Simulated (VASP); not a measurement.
# HfS2 (P-3m1) in VASP: a series of runs, part 2 of 2

VASP 6.6.1. The steps go on from the part before.

## (4) Relaxation of the atoms, PBE+D3(BJ) (equal strain along all axes, cell held: +4.5 %)

INCAR reads:

```
SYSTEM = HfS2
ALGO = Normal
EDIFF = 1E-7
EDIFFG = -0.008
ENCUT = 450
GGA = PE
GGA_COMPAT = .False.
IBRION = 2
ISIF = 2
ISMEAR = 0
IVDW = 12
LASPH = .True.
LCHARG = .False.
LREAL = .False.
LWAVE = .False.
NELM = 120
NELMIN = 4
NSW = 60
PREC = Accurate
SIGMA = 0.02
```

KPOINTS reads:

```
k-points
0
Gamma
  12 12 6
  0 0 0
```

POSCAR reads:

```
HfS2
1.0
    3.7681266721      0.0000000000      0.0000000000
   -1.8840633361      3.2632934227      0.0000000000
    0.0000000000      0.0000000000      6.0300551973
Hf S
1 2
Direct
    0.0000000000      0.0000000000      0.0000000000
    0.6666666667      0.3333333333      0.7622773347
    0.3333333333      0.6666666667      0.2377226653
```

Potentials or basis: VASP PAW PBE potentials, release 64 (Hf_pv, S).

Run with:

```
> cat potpaw_PBE.64/Hf_pv/POTCAR potpaw_PBE.64/S/POTCAR > POTCAR
> mpirun -np 1 vasp_std > vasp.out
```

OUTCAR:

```text
SYSTEM = HfS2
   EDIFF = 1E-7
   EDIFFG = -0.008
   ENCUT = 450
   GGA = PE
   IBRION = 2
   ISIF = 2
   ISMEAR = 0
   IVDW = 12
   LASPH = .True.
   LREAL = .False.
   NELM = 120
   NELMIN = 4
   NSW = 60
   PREC = Accurate
 IVDW          = 12

 ion  position               nearest neighbor table
   1  0.000  0.000  0.000-   2 2.61   3 2.61   2 2.61   3 2.61   2 2.61   3 2.61
   2  0.667  0.333  0.762-   1 2.61   1 2.61   1 2.61
   3  0.333  0.667  0.238-   1 2.61   1 2.61   1 2.61

  LATTYP: Found a hexagonal cell.
 ALAT       =     3.7681266721
 C/A-ratio  =     1.6002793223

  Lattice vectors:

 A1 = (   3.7681266721,   0.0000000000,   0.0000000000)
 A2 = (  -1.8840633361,   3.2632934227,   0.0000000000)
 A3 = (   0.0000000000,   0.0000000000,   6.0300551973)

Analysis of symmetry for initial positions (statically):
=====================================================================
 Subroutine PRICEL returns:
 Original cell was already a primitive cell.

 Routine SETGRP: Setting up the symmetry group for a
 hexagonal supercell.

 Subroutine GETGRP returns: Found 12 space group operations
 (whereof 12 operations were pure point group operations)
 out of a pool of 24 trial point group operations.

The static configuration has the point symmetry D_3d.

Analysis of symmetry for dynamics (positions and initial velocities):
=====================================================================
 Subroutine PRICEL returns:
 Original cell was already a primitive cell.

 Routine SETGRP: Setting up the symmetry group for a
 hexagonal supercell.

 Subroutine GETGRP returns: Found 12 space group operations
 (whereof 12 operations were pure point group operations)
 out of a pool of 24 trial point group operations.

The dynamic configuration has the point symmetry D_3d.

 Subroutine INISYM returns: Found 12 space group operations
 (whereof 12 operations are pure point group operations),
 and found     1 'primitive' translations

----------------------------------------------------------------------------------------

                                     Primitive cell

  volume of cell :      74.1486

[... 109 lines left out ...]
     AMIX     =   0.40;   BMIX     =  1.00
     AMIX_MAG =   1.60;   BMIX_MAG =  1.00
  volume/ion in A,a.u.               =      24.72       166.79
  Fermi-wavevector in a.u.,A,eV,Ry     =   1.091896  2.063385 16.221378  1.192238
  Thomas-Fermi vector in A             =   2.228151
   LORBIT       =      0    0 simple, 1 ext, 2 COOP (PROOUT), +10 PAW based schemes
   GGA     = PE    functional components
   LHFCALC =     F    Hartree Fock is set to
   AEXX    =    0.0000 exact exchange contribution
   IVDW    =    12    specifies the selected vdW correction
   LEPSILON=     F    determine dielectric tensor
   LRPA    =     F    only Hartree local field effects (RPA)
 conjugate gradient relaxation of ions
 non-spin polarized calculation
 Gauss-broadening in eV      SIGMA  =   0.02
  energy-cutoff  :      450.00
  volume of cell :       74.15
 maximum number of plane-waves:      1641
 NGX is ok and might be reduce to    28
   NGX = 13   NGY = 13   NGZ = 21

--------------------------------------- Ionic step        1  -------------------------------------------

 number of electron      22.0000002 magnetization

 Free energy of the ion-electron system (eV)
  ---------------------------------------------------
  ext. energy  EPLUGINS =         0.00000000
  ---------------------------------------------------
  free energy    TOTEN  =       -22.81559612 eV

  energy without entropy =      -22.81559612  energy(sigma->0) =      -22.81559612

------------------------ aborting loop because EDIFF is reached ----------------------------------------

 Edisp (eV)   -0.88287

 E8    (eV) :    -0.3794
[... 73 lines left out ...]
--------------------------------------- Ionic step        3  -------------------------------------------

 number of electron      22.0000002 magnetization

 Free energy of the ion-electron system (eV)
  ---------------------------------------------------
  ext. energy  EPLUGINS =         0.00000000
  ---------------------------------------------------
  free energy    TOTEN  =       -22.84341404 eV

  energy without entropy =      -22.84341404  energy(sigma->0) =      -22.84341404

 E-fermi :   2.5481     XC(G=0):  -9.1051

 val. band max:        2.4235230203   @ k =   0.0833   0.0833   0.0000
 cond. band min:       3.7798842611   @ k =   0.5000   0.0000   0.5000
 fundamental gap:      1.3563612409
 Fermi energy:         2.5481435621

 k-point     1 :       0.0000    0.0000    0.0000
  band No.  band energies     occupation
      1     -28.5707      2.00000
      2     -28.4565      2.00000
      3     -28.4565      2.00000
      4     -10.3888      2.00000
      5      -8.8011      2.00000
      6      -1.8013      2.00000
      7      -0.4902      2.00000
      8      -0.4902      2.00000
      9       2.1668      2.00000
     10       2.1668      2.00000
     11       2.3905      2.00000
     12       4.2835      0.00000
     13       4.2835      0.00000
     14       5.1189      0.00000
[... 401 lines left out ...]
      2     -28.4889      2.00000
      3     -28.4638      2.00000
      4     -10.0910      2.00000
      5      -8.9023      2.00000
      6      -1.4222      2.00000
      7      -0.6496      2.00000
      8      -0.3454      2.00000
      9       0.7342      2.00000
     10       1.6636      2.00000
     11       2.2687      2.00000
     12       4.2778      0.00000
     13       4.9573      0.00000
     14       5.6678      0.00000
     15       7.1923      0.00000

 [... further k-points ...]

------------------------ aborting loop because EDIFF is reached ----------------------------------------

 Edisp (eV)   -0.88162

 E8    (eV) :    -0.3786
[... 26 lines left out ...]
  FREE ENERGIE OF THE ION-ELECTRON SYSTEM (eV)
  ---------------------------------------------------
  free  energy   TOTEN  =       -23.7250324911 eV

  energy  without entropy=      -23.7250324911  energy(sigma->0) =      -23.72503249

 reached required accuracy - stopping structural energy minimisation
```

OSZICAR:

```text
N       E                     dE             d eps       ncg     rms          rms(c)
DAV:   1     0.883879539244E+02    0.88388E+02   -0.10259E+04  3048   0.115E+03
DAV:   2    -0.193293109326E+02   -0.10772E+03   -0.10523E+03  3948   0.241E+02
DAV:   3    -0.248627799544E+02   -0.55335E+01   -0.55230E+01  4148   0.503E+01
[... 26 lines left out ...]
DAV:   3    -0.228434615147E+02    0.25131E-03   -0.12993E-03  4057   0.245E-01    0.395E-01
DAV:   4    -0.228434094837E+02    0.52031E-04   -0.53971E-04  3840   0.122E-01    0.124E-01
DAV:   5    -0.228434181892E+02   -0.87055E-05   -0.47860E-05  3952   0.421E-02    0.346E-02
DAV:   6    -0.228434144242E+02    0.37650E-05   -0.83199E-06  3840   0.159E-02    0.178E-02
DAV:   7    -0.228434139893E+02    0.43487E-06   -0.50893E-06  3896   0.117E-02    0.463E-03
DAV:   8    -0.228434140426E+02   -0.53293E-07   -0.74360E-07  3798   0.522E-03
   3 F= -.23725032E+02 E0= -.23725032E+02  d E =-.265689E-01
```

Run time: 2.9 min. Hardware: 1 thread of Intel Xeon Platinum 8259CL at 2.50GHz (Skylake/Cascade Lake), shared host; peak memory 0.25 GiB.

Results:

| Property | Result |
| --- | --- |
| Free energy | -23.7250 eV |
| Energy gained by relaxing | 8.9 meV/atom |
| Ionic steps | 3 |
| Pressure after relaxing | -4.9 GPa |
| Largest force after relaxing | 0.004 eV/Å |
| Band gap on the k mesh | 1.36 eV (least direct gap 1.89 eV) |
| Dispersion energy per atom | -0.294 eV |

Forces in eV/Å, atoms in the order of the input:
```
Hf   0.000  0.000  0.000
S    0.000  0.000 -0.004
S    0.000  0.000  0.004
```

Stress tensor (GPa, compression positive):
```
-6.64  0.00  0.00
 0.00 -6.64  0.00
 0.00  0.00 -1.41
```

Step by step:
```csv
step,energy change (eV),largest force (eV/Å),pressure (GPa)
1,0.0000,0.5242,-7.22
2,-0.0199,0.2629,-6.08
3,-0.0266,0.0044,-4.90
```

Final structure:
```
Hf S
1.0
     3.76813    0.00000    0.00000
    -1.88406    3.26329    0.00000
     0.00000    0.00000    6.03006
Hf S
1 2
Direct
  0.00000 0.00000 0.00000
  0.66667 0.33333 0.77069
  0.33333 0.66667 0.22931
```

Caveat: the cell differs from its parent crystal (equal strain along all axes, cell held: +4.5 %); spin-orbit coupling is left out, which moves the levels of the heavy elements. A k mesh can miss the band edges.

## (5) Single point, PBE0

POSCAR reads:

```
HfS2
1.0
    3.6058628374      0.0000000000      0.0000000000
   -1.8029314187      3.1227688198      0.0000000000
    0.0000000000      0.0000000000      5.7703877713
Hf S
1 2
Direct
    0.0000000000      0.0000000000      0.0000000000
    0.6666666667      0.3333333333      0.7476059872
    0.3333333333      0.6666666667      0.2523940128
```

INCAR.step1 reads:

```
PREC     = Accurate       # precision mode
ENCUT    = 400            # plane-wave cutoff, eV
EDIFF    = 1E-5           # SCF threshold, eV
ISMEAR   = 0              # smearing method
SIGMA    = 0.02           # smearing width, eV
LREAL    = False          # projectors in reciprocal space
LASPH    = True           # aspherical terms in the spheres
NELM     = 120            # most SCF steps
ALGO     = Normal         # electronic algorithm
ISIF     = 2              # what is computed and relaxed
LWAVE    = True           # write WAVECAR
GGA      = PE             # functional
NBANDS   = 18             # bands
GGA_COMPAT= False
```

INCAR.step2 reads:

```
PREC     = Accurate       # precision mode
ENCUT    = 400            # plane-wave cutoff, eV
EDIFF    = 1E-6           # SCF threshold, eV
ISMEAR   = 0              # smearing method
SIGMA    = 0.02           # smearing width, eV
LREAL    = False          # projectors in reciprocal space
LASPH    = True           # aspherical terms in the spheres
NELM     = 120            # most SCF steps
ALGO     = Normal         # electronic algorithm
ISIF     = 2              # what is computed and relaxed
LWAVE    = False          # write WAVECAR
LCHARG   = True           # write CHGCAR
GGA      = PE             # functional
LHFCALC  = True           # exact exchange
AEXX     = 0.25           # exact-exchange fraction
PRECFOCK = Normal       
LELF     = True           # ELF
LVHAR    = True         
ISTART   = 1            
NBANDS   = 18             # bands
GGA_COMPAT= False
```

KPOINTS reads:

```
Automatic mesh
0
Gamma
  6 6 4
```

Run with:

```
> cat potpaw_PBE.64/Hf_pv/POTCAR potpaw_PBE.64/S/POTCAR > POTCAR
> cp INCAR.step1 INCAR
> mpirun -np 1 vasp_std > vasp.out
> cp INCAR.step2 INCAR
> mpirun -np 1 vasp_std > vasp.out
```

Run time: 78 min. Hardware: 1 thread of Intel Xeon 8259CL, shared host; peak memory 0.18 GiB.

Results (log left out):

- Free energy: -29.0036 eV
- Pressure: 0.4 GPa
- Largest force: 0.352 eV/Å
- Band gap on the k mesh: 2.33 eV (least direct gap 3.42 eV)

Forces in eV/Å, atoms in the order of the input:
```
Hf   0.000  0.000  0.000
S    0.000  0.000  0.352
S    0.000  0.000 -0.352
```

Stress tensor (GPa, compression positive):
```
0.54 0.00 0.00
0.00 0.54 0.00
0.00 0.00 0.19
```

Levels at points of the mesh, in eV from the valence-band top:
| k point | band 9 | band 10 | band 11 | band 12 | band 13 | band 14 |
| --- | --- | --- | --- | --- | --- | --- |
| (0.00, 0.00, 0.00) | -0.18 | -0.18 | 0.00 | 3.46 | 3.46 | 4.09 |
| (0.50, 0.00, 0.00) | -2.92 | -2.51 | -1.68 | 2.48 | 5.81 | 5.88 |
| (0.00, 0.00, 0.50) | -2.33 | -0.38 | -0.38 | 3.40 | 3.40 | 4.41 |
| (0.50, 0.00, 0.50) | -2.84 | -1.32 | -1.10 | 2.33 | 5.78 | 5.94 |

Caveat: the PAW data sets were made with another functional, which shifts forces and pressure a little; spin-orbit coupling is left out, which moves the levels of the heavy elements; this functional lacks dispersion, which binds layers or chains, so the pressure and a relaxed spacing across them are unreliable. A k mesh can miss the band edges.

## (6) Overview

```csv
task,level,spin,cell,k mesh,cutoff (eV),smearing,grid for exact exchange (PRECFOCK),share of exact exchange,gap on the mesh (eV),pressure (GPa),largest force (eV/Å)
single point,PBE+D3(BJ),off,"a = 11.150 Å, angles 99.4, 111.9, 117.7°, 48 atoms, atomic positions A","2 × 2 × 2, shifted",500,gaussian 0.01 eV,-,-,1.02,-0.6,0.07
single point,PBE+D3(BJ),"non-collinear, zero start, SOC","a = 3.606, b = 3.606, c = 5.770 Å, angles 90.0, 90.0, 120.0°, 3 atoms, atomic positions B",12 × 12 × 6,500,gaussian 0.02 eV,-,-,-,-0.6,0.06
relaxation of the atoms,PBE+D3(BJ),off,"atoms relaxed from a = 3.768, b = 3.768, c = 6.030 Å, angles 90.0, 90.0, 120.0°, 3 atoms, atomic positions C",12 × 12 × 6,450,gaussian 0.02 eV,-,-,1.36,-4.9,-
single point,PBE0,off,"a = 3.606, b = 3.606, c = 5.770 Å, angles 90.0, 90.0, 120.0°, 3 atoms, atomic positions B",6 × 6 × 4,400,gaussian 0.02 eV,Normal,0.25,2.33,0.4,0.35
```

Alike in all rows: potentials or basis VASP PAW PBE potentials, release 64 (Hf_pv, S).

Caveats: spin-orbit coupling is left out, which moves the levels of the heavy elements (at least some runs); a shifted mesh leaves out Γ, where band edges can lie (at least some runs); the PAW data sets were made with another functional, which shifts forces and pressure a little (at least some runs); this functional lacks dispersion, which binds layers or chains, so the pressure and a relaxed spacing across them are unreliable (at least some runs).

Total energies depend on the potentials used, so only differences within one code and one set of settings carry meaning.
